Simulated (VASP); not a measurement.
# Ge (Fd-3m) in VASP: single point with PBE

Aim: the single point of Ge with PBE.

Program: VASP 6.6.1. These are calculated values, not measurements. Logs are shortened: lines on timing, memory, paths and dates and some standing lists are left out, and cuts for length are marked.

## (1) The cell of the first run

The structure is cubic, space group Fd-3m (No. 227). Conventional cell: a = 5.762 Å, b = 5.762 Å, c = 5.762 Å, α = 90.00°, β = 90.00°, γ = 90.00°. Within 3.3 Å of Ge (site symmetry -43m) lie 4 Ge at 2.49 Å.

## (2) Single point, PBE

Contents of POSCAR:

```
Ge
1.0
    0.0000000000      2.8807770261      2.8807770261
    2.8807770261      0.0000000000      2.8807770261
    2.8807770261      2.8807770261      0.0000000000
Ge
2
Direct
    0.0000000000      0.0000000000      0.0000000000
    0.2500000000      0.2500000000      0.2500000000
```

Contents of INCAR.step1:

```
ALGO = Normal
EDIFF = 1E-6
ENCUT = 410
GGA = PE
GGA_COMPAT = F
ISIF = 2
ISMEAR = 0
LASPH = T
LCHARG = T
LORBIT = 11
LREAL = F
LWAVE = F
NBANDS = 21
NEDOS = 2001
NELM = 120
PREC = Accurate
SIGMA = 0.1
```

Contents of KPOINTS.step1:

```
k-points
0
Gamma
  12 12 12
```

Contents of INCAR.step2:

```
ALGO = Normal
EDIFF = 1E-6
ENCUT = 410
GGA = PE
GGA_COMPAT = F
ICHARG = 11
ISIF = 2
ISMEAR = -5
LASPH = T
LCHARG = F
LORBIT = 11
LREAL = F
LWAVE = F
NBANDS = 21
NEDOS = 1001
NELM = 120
PREC = Accurate
SIGMA = 0.1
```

Contents of KPOINTS.step2:

```
k-points
0
Gamma
  18 18 18
```

Potentials or basis: VASP PAW PBE potentials, release 64 (Ge_d).

On the command line:

```
> cat potpaw_PBE.64/Ge_d/POTCAR > POTCAR
> cp INCAR.step1 INCAR
> cp KPOINTS.step1 KPOINTS
> mpirun -np 1 vasp_std > vasp.out
> cp INCAR.step2 INCAR
> cp KPOINTS.step2 KPOINTS
> mpirun -np 1 vasp_std > vasp.out
```

OUTCAR:

```text
EDIFF = 1E-6
   ENCUT = 410
   GGA = PE
   ICHARG = 11
   ISIF = 2
   ISMEAR = -5
   LASPH = T
   LORBIT = 11
   LREAL = F
   NELM = 120
   PREC = Accurate

 ion  position               nearest neighbor table
   1  0.000  0.000  0.000-   2 2.49   2 2.49   2 2.49   2 2.49
   2  0.250  0.250  0.250-   1 2.49   1 2.49   1 2.49   1 2.49

  LATTYP: Found a face centered cubic cell.
 ALAT       =     5.7615540522

  Lattice vectors:

 A1 = (   0.0000000000,   2.8807770261,   2.8807770261)
 A2 = (   2.8807770261,   0.0000000000,   2.8807770261)
 A3 = (   2.8807770261,   2.8807770261,   0.0000000000)

Analysis of symmetry for initial positions (statically):
=====================================================================
 Subroutine PRICEL returns:
 Original cell was already a primitive cell.

 Routine SETGRP: Setting up the symmetry group for a
 face centered cubic supercell.

 Subroutine GETGRP returns: Found 48 space group operations
 (whereof 24 operations were pure point group operations)
 out of a pool of 48 trial point group operations.

The static configuration has the point symmetry T_d .
 The point group associated with its full space group is O_h .

Analysis of symmetry for dynamics (positions and initial velocities):
=====================================================================
 Subroutine PRICEL returns:
 Original cell was already a primitive cell.

 Routine SETGRP: Setting up the symmetry group for a
 face centered cubic supercell.

 Subroutine GETGRP returns: Found 48 space group operations
 (whereof 24 operations were pure point group operations)
 out of a pool of 48 trial point group operations.

The dynamic configuration has the point symmetry T_d .
 The point group associated with its full space group is O_h .

 Subroutine INISYM returns: Found 48 space group operations
 (whereof 24 operations are pure point group operations),
 and found     1 'primitive' translations

----------------------------------------------------------------------------------------

                                     Primitive cell

  volume of cell :      47.8144

  direct lattice vectors                    reciprocal lattice vectors
     0.000000000  2.880777026  2.880777026    -0.173564283  0.173564283  0.173564283
     2.880777026  0.000000000  2.880777026     0.173564283 -0.173564283  0.173564283
     2.880777026  2.880777026  0.000000000     0.173564283  0.173564283 -0.173564283

  length of vectors
     4.074033940  4.074033940  4.074033940     0.300622157  0.300622157  0.300622157

  position of ions in fractional coordinates (direct lattice)
     0.000000000  0.000000000  0.000000000
     0.250000000  0.250000000  0.250000000

  ion indices of the primitive-cell ions
   primitive index   ion index
                 1           1
                 2           2

----------------------------------------------------------------------------------------

 KPOINTS: k-points

Automatic generation of k-mesh.
 Grid dimensions read from file:
 generate k-points for:   18   18   18

 Generating k-lattice:

  Cartesian coordinates                     Fractional coordinates (reciprocal lattice)
    -0.009642460  0.009642460  0.009642460     0.055555556  0.000000000  0.000000000
     0.009642460 -0.009642460  0.009642460     0.000000000  0.055555556  0.000000000
     0.009642460  0.009642460 -0.009642460     0.000000000  0.000000000  0.055555556

  Length of vectors
     0.016701231  0.016701231  0.016701231

  Shift w.r.t. Gamma in fractional coordinates (k-lattice)
     0.000000000  0.000000000  0.000000000

 TETIRR: Found    806 inequivalent tetrahedra from    34992

 Subroutine IBZKPT returns following result:
 ===========================================

 Found    195 irreducible k-points:

 Following reciprocal coordinates:
            Coordinates               Weight
  0.000000  0.000000  0.000000      1.000000
  0.055556  0.000000  0.000000      8.000000
  0.111111  0.000000  0.000000      8.000000
  0.166667  0.000000  0.000000      8.000000
  0.222222  0.000000  0.000000      8.000000
  0.277778  0.000000  0.000000      8.000000
[... 16 lines left out ...]
 -0.277778  0.055556  0.000000     24.000000
 -0.222222  0.055556  0.000000     24.000000
 [... further k-points ...]
   k-points           NKPTS =    195   k-points in BZ     NKDIM =    195   number of bands    NBANDS=     21
   number of dos      NEDOS =   1001   number of ions     NIONS =      2
   total plane-waves  NPLWV =  21952
   dimension x,y,z NGX =    28 NGY =   28 NGZ =   28
   dimension x,y,z NGXF=    56 NGYF=   56 NGZF=   56
   ions per type =               2
   NGX,Y,Z   is equivalent  to a cutoff of  11.43, 11.43, 11.43 a.u.
   NGXF,Y,Z  is equivalent  to a cutoff of  22.85, 22.85, 22.85 a.u.
 SYSTEM =  unknown system
   PREC   = accura    normal or accurate (medium, high low for compatibility)
   ISTART =      0    job   : 0-new  1-cont  2-samecut
   ICHARG =     11    charge: 1-file 2-atom 10-const
   ISPIN  =      1    spin polarized calculation?
   LNONCOLLINEAR =      F non collinear calculations
   LSORBIT =      F    spin-orbit coupling
   LASPH  =      T    aspherical Exc in radial PAW
   ENCUT  =  410.0 eV  30.13 Ry    5.49 a.u.   6.73  6.73  6.73*2*pi/ulx,y,z
   NELM   =    120;   NELMIN=  2; NELMDL=  0     # of ELM steps
   EDIFF  = 0.1E-05   stopping-criterion for ELM
   LREAL  =      F    real-space projection
   EDIFFG = 0.1E-04   stopping-criterion for IOM
   NSW    =      0    number of steps for IOM
   IBRION =     -1    ionic relax: 0-MD 1-quasi-New 2-CG
   NFREE  =      0    steps in history (QN), initial steepest desc. (CG)
   ISIF   =      2    stress and relaxation
   ISYM   =      2    0-nonsym 1-usesym 2-fastsym
   POTIM  = 0.5000    time-step for ionic-motion
   TEBEG  =    0.0;   TEEND  =   0.0 temperature during run
   PSTRESS=    0.0 pullay stress
   NELECT =      28.0000    total number of electrons
   NUPDOWN=      -1.0000    fix difference up-down
   EMIN   =  10.00;   EMAX   =-10.00  energy-range for DOS
   EFERMI =   0.00;   METHOD = LEGACY
   ISMEAR =    -5;   SIGMA  =   0.10  broadening in eV -4-tet -1-fermi 0-gaus
   EFERMI_NEDOS =   21; number of points for ismear=-14 and -15
   IALGO  =     38    algorithm
   IMIX   =      4    mixing-type and parameters
     AMIX     =   0.40;   BMIX     =  1.00
     AMIX_MAG =   1.60;   BMIX_MAG =  1.00
  volume/ion in A,a.u.               =      23.91       161.33
  Fermi-wavevector in a.u.,A,eV,Ry     =   1.369645  2.588253 25.523524  1.875926
  Thomas-Fermi vector in A             =   2.495501
   LORBIT       =     11    0 simple, 1 ext, 2 COOP (PROOUT), +10 PAW based schemes
   GGA     = PE    functional components
   LHFCALC =     F    Hartree Fock is set to
   AEXX    =    0.0000 exact exchange contribution
   IVDW    =     0    specifies the selected vdW correction
   LEPSILON=     F    determine dielectric tensor
   LRPA    =     F    only Hartree local field effects (RPA)
 non-spin polarized calculation
 Fermi weights with tetrahedron method with Bloechl corrections
  energy-cutoff  :      410.00
  volume of cell :       47.81
 maximum number of plane-waves:       934

 number of electron      27.9999983 magnetization

 Free energy of the ion-electron system (eV)
  ---------------------------------------------------
  ext. energy  EPLUGINS =         0.00000000
  ---------------------------------------------------
  free energy    TOTEN  =        -9.03795517 eV

  energy without entropy =       -9.03795517  energy(sigma->0) =       -9.03795517

 E-fermi :   4.4731     XC(G=0):  -9.6689

 val. band max:        4.4714150891   @ k =   0.0000   0.0000   0.0000
 cond. band min:       4.4714166711   @ k =   0.0000   0.0000   0.0000
 fundamental gap:      0.0000015819
 Fermi energy:         4.4730838181

 k-point     1 :       0.0000    0.0000    0.0000
  band No.  band energies     occupation
      1     -20.2665      2.00000
      2     -20.2665      2.00000
      3     -20.2665      2.00000
      4     -20.2341      2.00000
      5     -20.2341      2.00000
      6     -20.0520      2.00000
[... 13 lines left out ...]
     20      13.8132      0.00000
     21      13.8132      0.00000

 k-point     2 :       0.0556    0.0000    0.0000
  band No.  band energies     occupation
      1     -20.2684      2.00000
      2     -20.2684      2.00000
      3     -20.2662      2.00000
      4     -20.2320      2.00000
      5     -20.2320      2.00000
      6     -20.0556      2.00000
[... 13 lines left out ...]
     20      13.5175      0.00000
     21      13.5175      0.00000

 k-point     3 :       0.1111    0.0000    0.0000
  band No.  band energies     occupation
      1     -20.2724      2.00000
      2     -20.2724      2.00000
      3     -20.2647      2.00000
      4     -20.2264      2.00000
      5     -20.2264      2.00000
      6     -20.0615      2.00000
[... 13 lines left out ...]
     20      13.0683      0.00000
     21      13.0683      0.00000

 k-point     4 :       0.1667    0.0000    0.0000
  band No.  band energies     occupation
      1     -20.2767      2.00000
      2     -20.2767      2.00000
      3     -20.2627      2.00000
      4     -20.2196      2.00000
      5     -20.2196      2.00000
      6     -20.0675      2.00000
[... 13 lines left out ...]
     20      12.7526      0.00000
     21      12.7526      0.00000

 k-point     5 :       0.2222    0.0000    0.0000
  band No.  band energies     occupation
      1     -20.2806      2.00000
      2     -20.2806      2.00000
      3     -20.2604      2.00000
      4     -20.2129      2.00000
      5     -20.2129      2.00000
      6     -20.0729      2.00000
[... 13 lines left out ...]
     20      12.6642      0.00000
     21      12.6642      0.00000
[... 382 lines left out ...]
     20      13.7583      0.00000
     21      15.0889      0.00000

 k-point    22 :      -0.3333    0.0556    0.0000
  band No.  band energies     occupation
      1     -20.2883      2.00000
      2     -20.2870      2.00000
      3     -20.2515      2.00000
      4     -20.2035      2.00000
      5     -20.1970      2.00000
      6     -20.0869      2.00000
[... 13 lines left out ...]
     20      13.0213      0.00000
     21      14.3107      0.00000

 k-point    23 :      -0.2778    0.0556    0.0000
  band No.  band energies     occupation
      1     -20.2868      2.00000
      2     -20.2844      2.00000
      3     -20.2548      2.00000
      4     -20.2076      2.00000
      5     -20.2006      2.00000
      6     -20.0849      2.00000
[... 13 lines left out ...]
     20      12.5019      0.00000
     21      13.6972      0.00000

 k-point    24 :      -0.2222    0.0556    0.0000
  band No.  band energies     occupation
      1     -20.2843      2.00000
      2     -20.2808      2.00000
      3     -20.2584      2.00000
      4     -20.2128      2.00000
      5     -20.2060      2.00000
      6     -20.0811      2.00000
[... 13 lines left out ...]
     20      12.4884      0.00000
     21      13.3094      0.00000

 [... further k-points ...]
[... 5 lines left out ...]
  --------------------------------------------------------------------------------------
  -------------------------------------------------------------------------------------
  Total       -0.2023217     -0.2023217     -0.2023217      0.0000000      0.0000000      0.0000000
  in kB       -6.7794438     -6.7794438     -6.7794438      0.0000000      0.0000000      0.0000000
  external PRESSURE =      -6.7794438 kB  Pullay stress =       0.0000000 kB

 VOLUME and BASIS-vectors are now :
 -----------------------------------------------------------------------------
  energy-cutoff  :      410.00
  volume of cell :       47.81
      direct lattice vectors                 reciprocal lattice vectors
     0.000000000  2.880777026  2.880777026    -0.173564283  0.173564283  0.173564283
     2.880777026  0.000000000  2.880777026     0.173564283 -0.173564283  0.173564283
     2.880777026  2.880777026  0.000000000     0.173564283  0.173564283 -0.173564283

 POSITION                                       TOTAL-FORCE (eV/Angst)
 -----------------------------------------------------------------------------------
      0.00000      0.00000      0.00000         0.000000      0.000000      0.000000
      1.44039      1.44039      1.44039        -0.000000     -0.000000     -0.000000
 -----------------------------------------------------------------------------------
    total drift:                                0.000000      0.000000      0.000000

  FREE ENERGIE OF THE ION-ELECTRON SYSTEM (eV)
  ---------------------------------------------------
  free  energy   TOTEN  =        -9.0379551735 eV

  energy  without entropy=       -9.0379551735  energy(sigma->0) =       -9.03795517

 total charge

# of ion       s       p       d       tot
------------------------------------------
    1        1.136   1.209  10.015  12.361
    2        1.136   1.209  10.015  12.361
--------------------------------------------------
tot          2.273   2.417  20.031  24.721
```

Wall time 2 min (1 thread of Intel Xeon (Emerald Rapids), shared host); peak memory 0.22 GiB.

What came out:

```yaml
Valence_electrons_inside_the_program's_atomic_spheres: Ge 12.36
```
